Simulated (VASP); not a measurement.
## Ba: single point with PBEsol

Ba:

```
Ba
1.0
     6.77730    0.00000    0.00000
    -3.38865    5.86931    0.00000
     0.00000    0.00000    4.16586
Ba
2
Cartesian
  0.0000 3.9129 2.0829
  3.3886 1.9564 2.0829
```

This isn't the form of Ba at room conditions, which is bcc.

This cell differs from its parent crystal: ratio of the length along z to the lengths across it x 1.1, volume and fractional coordinates fixed.

```
Program                : VASP 6.6.1
Task                   : single point
Functional             : PBEsol
Potentials or basis    : VASP PAW PBE potentials, release 64 (Ba_sv)
Cutoff                 : 520 eV
k mesh                 : 9 × 9 × 14
Occupations            : gaussian, width 0.15 eV
Spin                   : no spin polarisation
Dipole correction      : no
Further INCAR settings : ALGO = Fast; EDIFF = 1e-06; NBANDS = 17
```

```yaml
Pressure: -0.2 GPa
Band_gap_on_the_k_mesh: zero (bands 10 and 11 overlap by 1.05 eV)
```

Stress tensor (GPa, compression positive):
```
 0.46  0.00  0.00
 0.00  0.46  0.00
 0.00  0.00 -1.62
```

Levels at points of the mesh, in eV from the Fermi level:
| k point | band 7 | band 8 | band 9 | band 10 | band 11 | band 12 | band 13 | band 14 |
| --- | --- | --- | --- | --- | --- | --- | --- | --- |
| (0.00, 0.00, 0.00) | -14.22 | -14.10 | -2.25 | 0.11 | 0.56 | 0.80 | 0.80 | 1.15 |
| (0.00, 0.00, 0.50) | -14.22 | -14.22 | -0.49 | -0.05 | -0.05 | 0.76 | 1.67 | 1.67 |

Wall time 6.4 min on 1 thread of Oxide Virtual Turin-like Processor, with other jobs on the host, peak memory 0.38 GiB.

Caveat: the PAW data sets were made with another functional, which shifts forces and pressure a little; spin-orbit coupling is left out, which moves the levels of the heavy elements.
